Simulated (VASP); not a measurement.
# Cr (I4/mmm) in VASP: a series of runs

Runs on Cr. Level: PBEsol. Tasks: single point.

Program: VASP 6.6.1. These are calculated values, not measurements. Logs are shortened: lines on timing, memory, paths and dates and some standing lists are left out, and cuts for length are marked.

## Step 1: The cell of the first run

It takes space group I4/mmm (No. 139, tetragonal). The conventional cell has a = 2.642 Å, b = 2.642 Å, c = 3.435 Å, α = 90.00°, β = 90.00°, γ = 90.00°. Within 3.3 Å of Cr (site symmetry 4/mmm) lie 12 Cr at 2.54 to 2.64 Å.

## Step 2: Single point, PBEsol

Contents of INCAR:

```
ALGO = Fast ; EDIFF = 1E-6
ENCUT = 520 ; GGA = PS
ISIF = 2 ; ISMEAR = 0
LASPH = True ; LCHARG = False
LREAL = False ; LWAVE = False
NBANDS = 12 ; NELM = 60
PREC = Accurate ; SIGMA = 0.15
```

Contents of KPOINTS:

```
k-points
0
Gamma
  26 26 26
```

Contents of POSCAR:

```
Cr
1.0
   -1.3212015786      1.3212015786      1.7175620522
    1.3212015786     -1.3212015786      1.7175620522
    1.3212015786      1.3212015786     -1.7175620522
Cr
1
Direct
    0.0000000000      0.0000000000      0.0000000000
```

Potentials or basis: VASP PAW PBE potentials, release 64 (Cr_pv).

Started as:

```bash
> cat potpaw_PBE.64/Cr_pv/POTCAR > POTCAR
> mpirun -np 1 vasp_std > vasp.out
```

OUTCAR:

```text
EDIFF = 1E-6
   ENCUT = 520
   GGA = PS
   ISIF = 2
   ISMEAR = 0
   LASPH = True
   LREAL = False
   NELM = 60
   PREC = Accurate

 ion  position               nearest neighbor table
   1  0.000  0.000  0.000-

  LATTYP: Found a body centered tetragonal cell.
 ALAT       =     2.6424031572
 C/A-ratio  =     1.3000000000

  Lattice vectors:

 A1 = (  -1.3212015786,   1.3212015786,   1.7175620522)
 A2 = (   1.3212015786,  -1.3212015786,   1.7175620522)
 A3 = (   1.3212015786,   1.3212015786,  -1.7175620522)

Analysis of symmetry for initial positions (statically):
=====================================================================
 Subroutine PRICEL returns:
 Original cell was already a primitive cell.

 Routine SETGRP: Setting up the symmetry group for a
 body centered tetragonal supercell.

 Subroutine GETGRP returns: Found 16 space group operations
 (whereof 16 operations were pure point group operations)
 out of a pool of 16 trial point group operations.

The static configuration has the point symmetry D_4h.

Analysis of symmetry for dynamics (positions and initial velocities):
=====================================================================
 Subroutine PRICEL returns:
 Original cell was already a primitive cell.

 Routine SETGRP: Setting up the symmetry group for a
 body centered tetragonal supercell.

 Subroutine GETGRP returns: Found 16 space group operations
 (whereof 16 operations were pure point group operations)
 out of a pool of 16 trial point group operations.

The dynamic configuration has the point symmetry D_4h.

 Subroutine INISYM returns: Found 16 space group operations
 (whereof 16 operations are pure point group operations),
 and found     1 'primitive' translations

----------------------------------------------------------------------------------------

                                     Primitive cell

  volume of cell :      11.9925

  direct lattice vectors                    reciprocal lattice vectors
    -1.321201579  1.321201579  1.717562052     0.000000000  0.378443387  0.291110298
     1.321201579 -1.321201579  1.717562052     0.378443387  0.000000000  0.291110298
     1.321201579  1.321201579 -1.717562052     0.378443387  0.378443387  0.000000000

  length of vectors
     2.537945355  2.537945355  2.537945355     0.477456388  0.477456388  0.535199770

  position of ions in fractional coordinates (direct lattice)
     0.000000000  0.000000000  0.000000000

  ion indices of the primitive-cell ions
   primitive index   ion index
                 1           1

----------------------------------------------------------------------------------------

 KPOINTS: k-points

Automatic generation of k-mesh.
 Grid dimensions read from file:
 generate k-points for:   26   26   26

 Generating k-lattice:

  Cartesian coordinates                     Fractional coordinates (reciprocal lattice)
     0.000000000  0.014555515  0.011196550     0.038461538  0.000000000  0.000000000
     0.014555515  0.000000000  0.011196550     0.000000000  0.038461538  0.000000000
     0.014555515  0.014555515  0.000000000     0.000000000  0.000000000  0.038461538

  Length of vectors
     0.018363707  0.018363707  0.020584607

  Shift w.r.t. Gamma in fractional coordinates (k-lattice)
     0.000000000  0.000000000  0.000000000

 Subroutine IBZKPT returns following result:
 ===========================================

 Found   1330 irreducible k-points:

 Following reciprocal coordinates:
            Coordinates               Weight
  0.000000  0.000000  0.000000      1.000000
  0.038462  0.000000  0.000000      8.000000
  0.076923  0.000000  0.000000      8.000000
  0.115385 -0.000000  0.000000      8.000000
  0.153846  0.000000 -0.000000      8.000000
  0.192308 -0.000000  0.000000      8.000000
[... 16 lines left out ...]
  0.346154  0.038462  0.000000     16.000000
  0.384615  0.038462  0.000000     16.000000
 [... further k-points ...]
   k-points           NKPTS =   1330   k-points in BZ     NKDIM =   1330   number of bands    NBANDS=     12
   number of dos      NEDOS =    301   number of ions     NIONS =      1
   total plane-waves  NPLWV =   8000
   dimension x,y,z NGX =    20 NGY =   20 NGZ =   20
   dimension x,y,z NGXF=    40 NGYF=   40 NGZF=   40
   ions per type =               1
   NGX,Y,Z   is equivalent  to a cutoff of  13.10, 13.10, 13.10 a.u.
   NGXF,Y,Z  is equivalent  to a cutoff of  26.20, 26.20, 26.20 a.u.
 SYSTEM =  unknown system
   PREC   = accura    normal or accurate (medium, high low for compatibility)
   ISTART =      0    job   : 0-new  1-cont  2-samecut
   ICHARG =      2    charge: 1-file 2-atom 10-const
   ISPIN  =      1    spin polarized calculation?
   LNONCOLLINEAR =      F non collinear calculations
   LSORBIT =      F    spin-orbit coupling
   LASPH  =      T    aspherical Exc in radial PAW
   ENCUT  =  520.0 eV  38.22 Ry    6.18 a.u.   4.72  4.72  4.72*2*pi/ulx,y,z
   NELM   =     60;   NELMIN=  2; NELMDL= -5     # of ELM steps
   EDIFF  = 0.1E-05   stopping-criterion for ELM
   LREAL  =      F    real-space projection
   EDIFFG = 0.1E-04   stopping-criterion for IOM
   NSW    =      0    number of steps for IOM
   IBRION =     -1    ionic relax: 0-MD 1-quasi-New 2-CG
   NFREE  =      0    steps in history (QN), initial steepest desc. (CG)
   ISIF   =      2    stress and relaxation
   ISYM   =      2    0-nonsym 1-usesym 2-fastsym
   POTIM  = 0.5000    time-step for ionic-motion
   TEBEG  =    0.0;   TEEND  =   0.0 temperature during run
   PSTRESS=    0.0 pullay stress
   NELECT =      12.0000    total number of electrons
   NUPDOWN=      -1.0000    fix difference up-down
   EMIN   =  10.00;   EMAX   =-10.00  energy-range for DOS
   EFERMI =   0.00;   METHOD = LEGACY
   ISMEAR =     0;   SIGMA  =   0.15  broadening in eV -4-tet -1-fermi 0-gaus
   EFERMI_NEDOS =   21; number of points for ismear=-14 and -15
   IALGO  =     68    algorithm
   IMIX   =      4    mixing-type and parameters
     AMIX     =   0.40;   BMIX     =  1.00
     AMIX_MAG =   1.60;   BMIX_MAG =  1.00
  volume/ion in A,a.u.               =      11.99        80.93
  Fermi-wavevector in a.u.,A,eV,Ry     =   1.637439  3.094310 36.480015  2.681205
  Thomas-Fermi vector in A             =   2.728578
   LORBIT       =      0    0 simple, 1 ext, 2 COOP (PROOUT), +10 PAW based schemes
   GGA     = PS    functional components
   LHFCALC =     F    Hartree Fock is set to
   AEXX    =    0.0000 exact exchange contribution
   IVDW    =     0    specifies the selected vdW correction
   LEPSILON=     F    determine dielectric tensor
   LRPA    =     F    only Hartree local field effects (RPA)
 non-spin polarized calculation
 RMM-DIIS sequential band-by-band and
 Gauss-broadening in eV      SIGMA  =   0.15
  energy-cutoff  :      520.00
  volume of cell :       11.99
 maximum number of plane-waves:       340
   NGX =  9   NGY =  9   NGZ =  9

 number of electron      12.0000007 magnetization

 Free energy of the ion-electron system (eV)
  ---------------------------------------------------
  ext. energy  EPLUGINS =         0.00000000
  ---------------------------------------------------
  free energy    TOTEN  =        -9.87508294 eV

  energy without entropy =       -9.85600972  energy(sigma->0) =       -9.86554633

 E-fermi :  10.1368     XC(G=0): -13.6042

 val. band max:       10.1358163120   @ k =  -0.1538   0.1538   0.1154
 cond. band min:      10.1384602601   @ k =  -0.1923  -0.3077   0.1923
 fundamental gap:      0.0026439481
 Fermi energy:        10.1367635637

 k-point     1 :       0.0000    0.0000    0.0000
  band No.  band energies     occupation
      1     -32.2265      2.00000
      2     -32.2265      2.00000
      3     -32.2043      2.00000
      4       2.5584      2.00000
      5       9.4173      2.00000
      6       9.4173      2.00000
      7      10.0925      1.32380
      8      10.8943      0.00000
      9      11.6526      0.00000
     10      17.4990      0.00000
     11      29.9386      0.00000
     12      34.4877      0.00000

 k-point     2 :       0.0385    0.0000    0.0000
  band No.  band energies     occupation
      1     -32.2356      2.00000
      2     -32.2287      2.00000
      3     -32.2086      2.00000
      4       2.6185      2.00000
      5       9.4097      2.00000
      6       9.4369      2.00000
      7      10.0904      1.33791
      8      10.8878      0.00000
      9      11.6374      0.00000
     10      17.4989      0.00000
     11      29.9574      0.00000
     12      34.1578      0.00000

 k-point     3 :       0.0769    0.0000    0.0000
  band No.  band energies     occupation
      1     -32.2692      2.00000
      2     -32.2353      2.00000
      3     -32.2144      2.00000
      4       2.7967      2.00000
      5       9.3792      2.00000
      6       9.4904      2.00000
      7      10.0935      1.31639
      8      10.8744      0.00000
      9      11.5956      0.00000
     10      17.4989      0.00000
     11      29.9763      0.00000
     12      33.2450      0.00000
[... 286 lines left out ...]
 k-point    23 :       0.3462    0.0385    0.0000
  band No.  band energies     occupation
      1     -32.9012      2.00000
      2     -32.3609      2.00000
      3     -32.2619      2.00000
      4       5.9275      2.00000
      5       9.2567      2.00000
      6       9.4451      2.00000
      7      10.0922      1.32583
      8      11.8889      0.00000
      9      12.3299      0.00000
     10      17.4978      0.00000
     11      22.0119      0.00000
     12      29.1664      0.00000

 k-point    24 :       0.3846    0.0385    0.0000
  band No.  band energies     occupation
      1     -32.9667      2.00000
      2     -32.3729      2.00000
      3     -32.2680      2.00000
      4       6.0908      2.00000
      5       9.1697      2.00000
      6       9.8961      1.97672
      7      10.0175      1.73919
      8      12.0824      0.00000
      9      12.5751      0.00000
     10      17.4971      0.00000
     11      20.8640      0.00000
     12      28.8532      0.00000

 [... further k-points ...]

------------------------ aborting loop because EDIFF is reached ----------------------------------------

  FORCE on cell =-STRESS in cart. coord.  units (eV):
  Direction    XX          YY          ZZ          XY          YZ          ZX
  --------------------------------------------------------------------------------------
  -------------------------------------------------------------------------------------
  Total       -0.3229984     -0.3229984     -2.0243494      0.0000000      0.0000000      0.0000000
  in kB      -43.1519465    -43.1519465   -270.4490442      0.0000000      0.0000000      0.0000000
  external PRESSURE =    -118.9176458 kB  Pullay stress =       0.0000000 kB

 VOLUME and BASIS-vectors are now :
 -----------------------------------------------------------------------------
  energy-cutoff  :      520.00
  volume of cell :       11.99
      direct lattice vectors                 reciprocal lattice vectors
    -1.321201579  1.321201579  1.717562052     0.000000000  0.378443387  0.291110298
     1.321201579 -1.321201579  1.717562052     0.378443387  0.000000000  0.291110298
     1.321201579  1.321201579 -1.717562052     0.378443387  0.378443387  0.000000000

 POSITION                                       TOTAL-FORCE (eV/Angst)
 -----------------------------------------------------------------------------------
      0.00000      0.00000      0.00000         0.000000     -0.000000      0.000000
 -----------------------------------------------------------------------------------
    total drift:                                0.000000     -0.000000      0.000000

  FREE ENERGIE OF THE ION-ELECTRON SYSTEM (eV)
  ---------------------------------------------------
  free  energy   TOTEN  =        -9.8750829375 eV

  energy  without entropy=       -9.8560097169  energy(sigma->0) =       -9.86554633
```

It took 1.7 min on 1 thread of Intel Xeon Platinum 8488C (Sapphire Rapids), shared host; peak memory 0.29 GiB.

Results:

```
Free energy            : -9.8751 eV
Pressure               : -11.9 GPa
Band gap on the k mesh : zero (band 6 reaches 12.48 eV, above the bottom of band 7 at 9.70 eV)
```

Levels at points of the mesh, in eV from the Fermi level:
```csv
k point,band 2,band 3,band 4,band 5,band 6,band 7,band 8,band 9,band 10,band 11
"(0.00, 0.00, 0.00)",-42.36,-42.34,-7.58,-0.72,-0.72,-0.04,0.76,1.52,7.36,19.80
"(0.50, 0.00, 0.00)",-42.52,-42.41,-3.98,-1.06,-0.23,0.74,2.19,2.57,7.36,9.18
"(0.50, 0.50, 0.00)",-42.66,-42.56,-4.17,-3.21,2.29,2.41,2.91,2.93,7.36,11.51
"(0.50, 0.50, 0.50)",-42.73,-42.73,-4.16,-3.47,2.34,2.74,2.74,4.96,7.36,13.76
```

Caveat: the PAW data sets were made with another functional, which shifts forces and pressure a little; the run has no spin polarisation.

(Part 1 of 2 ends here.)
